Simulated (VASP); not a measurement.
# TePdO in VASP: notebook, part 2 of 2

VASP 6.6.1.

**4. Single point, r2SCAN**

Input file POSCAR:

```
TePdO
1.0
    3.2558713627      0.0000000000      0.0000000000
   -1.6279356814      2.8196673116      0.0000000000
    0.0000000000      0.0000000000     30.0351639208
Pd O Te
1 1 1
Direct
    0.3333333333      0.6666666667      0.3137123846
    0.6666666667      0.3333333333      0.3439611657
    0.6666666667      0.3333333333      0.2412727671
```

Input file INCAR.step1:

```
ALGO = Normal ; DIPOL = 0.5 0.5 0.300
EDIFF = 1E-4 ; ENCUT = 520
GGA = PE ; IDIPOL = 3
ISMEAR = -1 ; LASPH = T
LCHARG = F ; LDIPOL = T
LREAL = F ; LWAVE = T
NBANDS = 18 ; NELM = 80
PREC = Accurate ; SIGMA = 0.02
```

Input file INCAR.step2:

```
ALGO = Normal ; DIPOL = 0.5 0.5 0.300
EDIFF = 1E-6 ; ENCUT = 520
IDIPOL = 3 ; ISIF = 2
ISMEAR = -1 ; ISTART = 1
LASPH = T ; LCHARG = T
LDIPOL = T ; LELF = T
LMIXTAU = T ; LREAL = F
LVACPOTAV = T ; LVHAR = T
LWAVE = F ; METAGGA = R2SCAN
NBANDS = 18 ; NELM = 80
PREC = Accurate ; SIGMA = 0.02
```

Input file KPOINTS:

```
k-points
0
Gamma
  12 12 1
```

Potentials or basis: VASP PAW PBE potentials, release 64 (Pd, O, Te).

Launch:

```sh
$ cat potpaw_PBE.64/Pd/POTCAR potpaw_PBE.64/O/POTCAR potpaw_PBE.64/Te/POTCAR > POTCAR
$ cp INCAR.step1 INCAR
$ mpirun -np 1 vasp_std > vasp.out
$ cp INCAR.step2 INCAR
$ mpirun -np 1 vasp_std > vasp.out
```

OUTCAR:

```text
EDIFF = 1E-6
   ENCUT = 520
   ISIF = 2
   ISMEAR = -1
   ISTART = 1
   LASPH = T
   LREAL = F
   METAGGA = R2SCAN
   NELM = 80
   PREC = Accurate

 ion  position               nearest neighbor table
   1  0.333  0.667  0.314-   2 2.09   2 2.09   2 2.09   3 2.88   3 2.88   3 2.88
   2  0.667  0.333  0.344-   1 2.09   1 2.09   1 2.09
   3  0.667  0.333  0.241-   1 2.88   1 2.88   1 2.88

  LATTYP: Found a hexagonal cell.
 ALAT       =     3.2558713627
 C/A-ratio  =     9.2249233999

  Lattice vectors:

 A1 = (   3.2558713627,   0.0000000000,   0.0000000000)
 A2 = (  -1.6279356814,   2.8196673116,   0.0000000000)
 A3 = (   0.0000000000,   0.0000000000,  30.0351639208)

Analysis of symmetry for initial positions (statically):
=====================================================================
 Subroutine PRICEL returns:
 Original cell was already a primitive cell.

 Routine SETGRP: Setting up the symmetry group for a
 hexagonal supercell.

 Subroutine GETGRP returns: Found  6 space group operations
 (whereof  6 operations were pure point group operations)
 out of a pool of 24 trial point group operations.

The static configuration has the point symmetry C_3v.

Analysis of symmetry for dynamics (positions and initial velocities):
=====================================================================
 Subroutine PRICEL returns:
 Original cell was already a primitive cell.

 Routine SETGRP: Setting up the symmetry group for a
 hexagonal supercell.

 Subroutine GETGRP returns: Found  6 space group operations
 (whereof  6 operations were pure point group operations)
 out of a pool of 24 trial point group operations.

The dynamic configuration has the point symmetry C_3v.

 Subroutine INISYM returns: Found  6 space group operations
 (whereof  6 operations are pure point group operations),
 and found     1 'primitive' translations
[... 108 lines left out ...]
   IALGO  =     38    algorithm
   IMIX   =      4    mixing-type and parameters
     AMIX     =   0.40;   BMIX     =  1.00
     AMIX_MAG =   1.60;   BMIX_MAG =  1.00
  volume/ion in A,a.u.               =      91.91       620.26
  Fermi-wavevector in a.u.,A,eV,Ry     =   0.704775  1.331832  6.758126  0.496708
  Thomas-Fermi vector in A             =   1.790108
   LORBIT       =      0    0 simple, 1 ext, 2 COOP (PROOUT), +10 PAW based schemes
   METAGGA = R2SCAN    functional components
   LHFCALC =     F    Hartree Fock is set to
   AEXX    =    0.0000 exact exchange contribution
   IVDW    =     0    specifies the selected vdW correction
   LEPSILON=     F    determine dielectric tensor
   LRPA    =     F    only Hartree local field effects (RPA)
 non-spin polarized calculation
  energy-cutoff  :      520.00
  volume of cell :      275.74
 maximum number of plane-waves:      7506
   NGX = 13   NGY = 13   NGZ =111

 number of electron      22.0000006 magnetization

 dipolmoment           0.000000      0.000000      0.138562 electrons x Angstroem

 Free energy of the ion-electron system (eV)
  ---------------------------------------------------
  ext. energy  EPLUGINS =         0.00000000
  ---------------------------------------------------
  free energy    TOTEN  =       -53.34956463 eV

  energy without entropy =      -53.34205759  energy(sigma->0) =      -53.34581111

 E-fermi :  -3.2890     XC(G=0):  -2.5260

 val. band max:       -3.2954702778   @ k =   0.2500   0.2500   0.0000
 cond. band min:      -3.2696476563   @ k =   0.3333   0.1667   0.0000
 fundamental gap:      0.0258226216
 Fermi energy:        -3.2889823004

 k-point     1 :       0.0000    0.0000    0.0000
  band No.  band energies     occupation
      1     -22.5519      2.00000
      2     -17.5193      2.00000
      3      -9.0945      2.00000
      4      -8.8986      2.00000
      5      -8.8986      2.00000
      6      -7.7305      2.00000
[... 376 lines left out ...]
      5      -8.0591      2.00000
      6      -7.9650      2.00000
[... 10 lines left out ...]
     17       6.4181      0.00000
     18       6.5469      0.00000

------------------------ aborting loop because EDIFF is reached ----------------------------------------

  FORCE on cell =-STRESS in cart. coord.  units (eV):
  Direction    XX          YY          ZZ          XY          YZ          ZX
  --------------------------------------------------------------------------------------
  -------------------------------------------------------------------------------------
  Total        0.0776306      0.0776306      0.0351963     -0.0000000     -0.0000000      0.0000000
  in kB        0.4510746      0.4510746      0.2045093     -0.0000000     -0.0000000      0.0000000
  external PRESSURE =       0.3688861 kB  Pullay stress =       0.0000000 kB

 VOLUME and BASIS-vectors are now :
 -----------------------------------------------------------------------------
  energy-cutoff  :      520.00
  volume of cell :      275.74
      direct lattice vectors                 reciprocal lattice vectors
     3.255871363  0.000000000  0.000000000     0.307137441  0.177325884  0.000000000
    -1.627935681  2.819667312  0.000000000     0.000000000  0.354651769  0.000000000
     0.000000000  0.000000000 30.035163921     0.000000000  0.000000000  0.033294308

 POSITION                                       TOTAL-FORCE (eV/Angst)
 -----------------------------------------------------------------------------------
     -0.00000      1.87978      9.42240         0.000000      0.000000     -0.008618
      1.62794      0.93989     10.33093         0.000000      0.000000      0.023759
      1.62794      0.93989      7.24667        -0.000000      0.000000     -0.015141
 -----------------------------------------------------------------------------------
    total drift:                               -0.000002      0.000001     -0.002443

  FREE ENERGIE OF THE ION-ELECTRON SYSTEM (eV)
  ---------------------------------------------------
  free  energy   TOTEN  =       -53.3495646309 eV

  energy  without entropy=      -53.3420575944  energy(sigma->0) =      -53.34581111

 vacuum level on the upper side and lower side of the slab         3.818         1.081
```

Wall time 2.8 min (1 thread of AMD EPYC 9R45 (Zen 5), shared host); peak memory 0.43 GiB.

Results:

```yaml
Free_energy: -53.3496 eV
Largest_force: 0.024 eV/Å
Band_gap_on_the_k_mesh: zero (bands 11 and 12 overlap by 1.11 eV)
```

Forces on the atoms (eV/Å):
```
Pd   0.000  0.000 -0.009
O    0.000  0.000  0.024
Te   0.000  0.000 -0.015
```

Caveat: the PAW data sets were made with another functional, which shifts forces and pressure a little; spin-orbit coupling is left out, which moves the levels of the heavy elements.

**5. Single point, r2SCAN**

POSCAR is that of step 4.

Input file INCAR.step1:

```
SYSTEM = TePdO
  PREC = Accurate
  ENCUT = 520
  ISMEAR = -1
  SIGMA = 0.02
  LREAL = .FALSE.
  LASPH = .TRUE.
  NELM = 60
  LDIPOL = .TRUE.
  IDIPOL = 3
  DIPOL = 0.5 0.5 0.300
  NBANDS = 18
  GGA = PE
  ALGO = Normal
  EDIFF = 1E-4
  LWAVE = .TRUE.
  LCHARG = .FALSE.
```

Input file INCAR.step2:

```
SYSTEM = TePdO
  PREC = Accurate
  ENCUT = 520
  EDIFF = 1E-7
  ISMEAR = -1
  SIGMA = 0.02
  LREAL = .FALSE.
  LASPH = .TRUE.
  NELM = 60
  ALGO = Normal
  ISIF = 2
  LWAVE = .FALSE.
  LCHARG = .FALSE.
  LDIPOL = .TRUE.
  IDIPOL = 3
  DIPOL = 0.5 0.5 0.300
  METAGGA = R2SCAN
  LMIXTAU = .TRUE.
  NBANDS = 18
  ISTART = 1
```

Input file KPOINTS:

```
regular mesh
0
G
  12 12 1
  0 0 0
```

Potentials or basis: VASP PAW PBE potentials, release 64 (Pd, O, Te).

Launch:

```sh
$ cat potpaw_PBE.64/Pd/POTCAR potpaw_PBE.64/O/POTCAR potpaw_PBE.64/Te/POTCAR > POTCAR
$ cp INCAR.step1 INCAR
$ mpirun -np 1 vasp_std > vasp.out
$ cp INCAR.step2 INCAR
$ mpirun -np 1 vasp_std > vasp.out
```

OUTCAR:

```text
SYSTEM = TePdO
   PREC = Accurate
   ENCUT = 520
   EDIFF = 1E-7
   ISMEAR = -1
   LREAL = .FALSE.
   LASPH = .TRUE.
   NELM = 60
   ISIF = 2
   METAGGA = R2SCAN
   ISTART = 1

 ion  position               nearest neighbor table
   1  0.333  0.667  0.314-   2 2.09   2 2.09   2 2.09   3 2.88   3 2.88   3 2.88
   2  0.667  0.333  0.344-   1 2.09   1 2.09   1 2.09
   3  0.667  0.333  0.241-   1 2.88   1 2.88   1 2.88

  LATTYP: Found a hexagonal cell.
 ALAT       =     3.2558713627
 C/A-ratio  =     9.2249233999

  Lattice vectors:

 A1 = (   3.2558713627,   0.0000000000,   0.0000000000)
 A2 = (  -1.6279356814,   2.8196673116,   0.0000000000)
 A3 = (   0.0000000000,   0.0000000000,  30.0351639208)

Analysis of symmetry for initial positions (statically):
=====================================================================
 Subroutine PRICEL returns:
 Original cell was already a primitive cell.

 Routine SETGRP: Setting up the symmetry group for a
 hexagonal supercell.

 Subroutine GETGRP returns: Found  6 space group operations
 (whereof  6 operations were pure point group operations)
 out of a pool of 24 trial point group operations.

The static configuration has the point symmetry C_3v.

Analysis of symmetry for dynamics (positions and initial velocities):
=====================================================================
 Subroutine PRICEL returns:
 Original cell was already a primitive cell.

 Routine SETGRP: Setting up the symmetry group for a
 hexagonal supercell.

 Subroutine GETGRP returns: Found  6 space group operations
 (whereof  6 operations were pure point group operations)
 out of a pool of 24 trial point group operations.

The dynamic configuration has the point symmetry C_3v.

 Subroutine INISYM returns: Found  6 space group operations
 (whereof  6 operations are pure point group operations),
 and found     1 'primitive' translations

[... 114 lines left out ...]
   LORBIT       =      0    0 simple, 1 ext, 2 COOP (PROOUT), +10 PAW based schemes
   METAGGA = R2SCAN    functional components
   LHFCALC =     F    Hartree Fock is set to
   AEXX    =    0.0000 exact exchange contribution
   IVDW    =     0    specifies the selected vdW correction
   LEPSILON=     F    determine dielectric tensor
   LRPA    =     F    only Hartree local field effects (RPA)
 non-spin polarized calculation
  energy-cutoff  :      520.00
  volume of cell :      275.74
 maximum number of plane-waves:      7506
   NGX = 13   NGY = 13   NGZ =111

 number of electron      22.0000006 magnetization

 dipolmoment           0.000000      0.000000      0.138994 electrons x Angstroem

 Free energy of the ion-electron system (eV)
  ---------------------------------------------------
  ext. energy  EPLUGINS =         0.00000000
  ---------------------------------------------------
  free energy    TOTEN  =       -53.34962686 eV

  energy without entropy =      -53.34211131  energy(sigma->0) =      -53.34586909

 E-fermi :  -3.2899     XC(G=0):  -2.4964

 val. band max:       -3.2962594429   @ k =   0.2500   0.2500   0.0000
 cond. band min:      -3.2705371696   @ k =   0.3333   0.1667   0.0000
 fundamental gap:      0.0257222733
 Fermi energy:        -3.2898592302

 k-point     1 :       0.0000    0.0000    0.0000
  band No.  band energies     occupation
      1     -22.5528      2.00000
      2     -17.5204      2.00000
      3      -9.0955      2.00000
      4      -8.8996      2.00000
      5      -8.8996      2.00000
      6      -7.7317      2.00000
[... 376 lines left out ...]
      5      -8.0602      2.00000
      6      -7.9661      2.00000
[... 10 lines left out ...]
     17       6.4195      0.00000
     18       6.5490      0.00000

------------------------ aborting loop because EDIFF is reached ----------------------------------------

 vacuum level on the upper side and lower side of the slab       (xc-potential included)         1.348        -1.343

  FORCE on cell =-STRESS in cart. coord.  units (eV):
  Direction    XX          YY          ZZ          XY          YZ          ZX
  --------------------------------------------------------------------------------------
  -------------------------------------------------------------------------------------
  Total        0.0654091      0.0654091      0.0258980     -0.0000000     -0.0000000      0.0000000
  in kB        0.3800611      0.3800611      0.1504808     -0.0000000     -0.0000000      0.0000000
  external PRESSURE =       0.3035343 kB  Pullay stress =       0.0000000 kB

 VOLUME and BASIS-vectors are now :
 -----------------------------------------------------------------------------
  energy-cutoff  :      520.00
  volume of cell :      275.74
      direct lattice vectors                 reciprocal lattice vectors
     3.255871363  0.000000000  0.000000000     0.307137441  0.177325884  0.000000000
    -1.627935681  2.819667312  0.000000000     0.000000000  0.354651769  0.000000000
     0.000000000  0.000000000 30.035163921     0.000000000  0.000000000  0.033294308

 POSITION                                       TOTAL-FORCE (eV/Angst)
 -----------------------------------------------------------------------------------
     -0.00000      1.87978      9.42240         0.000000     -0.000000     -0.008681
      1.62794      0.93989     10.33093        -0.000000      0.000000      0.022274
      1.62794      0.93989      7.24667        -0.000000      0.000000     -0.013594
 -----------------------------------------------------------------------------------
    total drift:                               -0.000002      0.000001     -0.002025

  FREE ENERGIE OF THE ION-ELECTRON SYSTEM (eV)
  ---------------------------------------------------
  free  energy   TOTEN  =       -53.3496268595 eV

  energy  without entropy=      -53.3421113125  energy(sigma->0) =      -53.34586909

 vacuum level on the upper side and lower side of the slab         3.819         1.080
```

OUTCAR.step1:

```text
SYSTEM = TePdO
   PREC = Accurate
   ENCUT = 520
   ISMEAR = -1
   LREAL = .FALSE.
   LASPH = .TRUE.
   NELM = 60
   GGA = PE
   EDIFF = 1E-4
[... 617 lines left out ...]
      1.62794      0.93989     10.33093         0.000000      0.000000      0.243860
      1.62794      0.93989      7.24667        -0.000000     -0.000000     -0.117667
 -----------------------------------------------------------------------------------
    total drift:                               -0.000000     -0.000000     -0.001313

  FREE ENERGIE OF THE ION-ELECTRON SYSTEM (eV)
  ---------------------------------------------------
  free  energy   TOTEN  =       -12.5545704042 eV

  energy  without entropy=      -12.5460887758  energy(sigma->0) =      -12.55032959

 vacuum level on the upper side and lower side of the slab         3.705         0.898
```

Run time: 4.8 min. Hardware: 1 thread of AMD EPYC 9R45 (Zen 5), shared host; peak memory 0.44 GiB.

What came out:

```yaml
Free_energy: -53.3496 eV
Largest_force: 0.022 eV/Å
Band_gap_on_the_k_mesh: zero (bands 11 and 12 overlap by 1.11 eV)
```

Forces in eV/Å, atoms in the order of the input:
```
Pd   0.000  0.000 -0.009
O    0.000  0.000  0.022
Te   0.000  0.000 -0.014
```

Caveat: the PAW data sets were made with another functional, which shifts forces and pressure a little; spin-orbit coupling is left out, which moves the levels of the heavy elements.

**6. Summary**

```tsv
level	cell	gap on the mesh (eV)	largest force (eV/Å)
PBE	a = 3.256, b = 3.256, c = 30.035 Å, angles 90.0, 90.0, 120.0°, 3 atoms, atomic positions A	none	0.24
PBE	a = 3.281, b = 3.281, c = 30.035 Å, angles 90.0, 90.0, 120.0°, 3 atoms, atomic positions B	none	0.01
r2SCAN	a = 3.256, b = 3.256, c = 30.035 Å, angles 90.0, 90.0, 120.0°, 3 atoms, atomic positions A	none	0.02
```

Alike in all rows: task single point; potentials or basis VASP PAW PBE potentials, release 64 (Pd, O, Te); no spin polarisation; k mesh 12 × 12 × 1; cutoff (eV) 520; smearing fermi-dirac 0.02 eV.

Caveats: spin-orbit coupling is left out, which moves the levels of the heavy elements; the PAW data sets were made with another functional, which shifts forces and pressure a little (at least some runs).

Total energies depend on the potentials used, so only differences within one code and one set of settings carry meaning.

The gap in the log of VASP goes by the Fermi energy; the results here count the filled bands.